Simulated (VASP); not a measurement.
The system is BN.

```
B N
1.0
     0.00000    1.80483    1.80483
     1.80483    0.00000    1.80483
     1.80483    1.80483    0.00000
B N
1 1
Cartesian
  0.0000 0.0000 0.0000
  0.9024 0.9024 0.9024
```

Program: VASP 6.6.1. Alike in all runs: task single point; potentials or basis VASP PAW PBE potentials, release 64 (B, N); no spin polarisation; cell as given; smearing gaussian 0.01 eV.

Q: Order these runs on this cell by their pressure, lowest first.
A. level r2SCAN; k mesh 6 × 6 × 6; cutoff (eV) 660
B. level PBEsol; k mesh 6 × 6 × 6; cutoff (eV) 600
C. level PBE; k mesh 12 × 12 × 12; cutoff (eV) 600

A: B (-0.9 GPa), A (1.2 GPa), C (4.7 GPa).

Caveats: some runs use coarse meshes; the PAW data sets were made with another functional, which shifts forces and pressure a little (some runs).

Wall times with 2 atoms in the input: PBEsol single point, 5.5 s; PBE single point, 17 s; r2SCAN single point, 30 s. They ran on one MPI rank of Intel Xeon 8259CL. This isn't a like-for-like benchmark. The hosts were shared, so the times are rough.
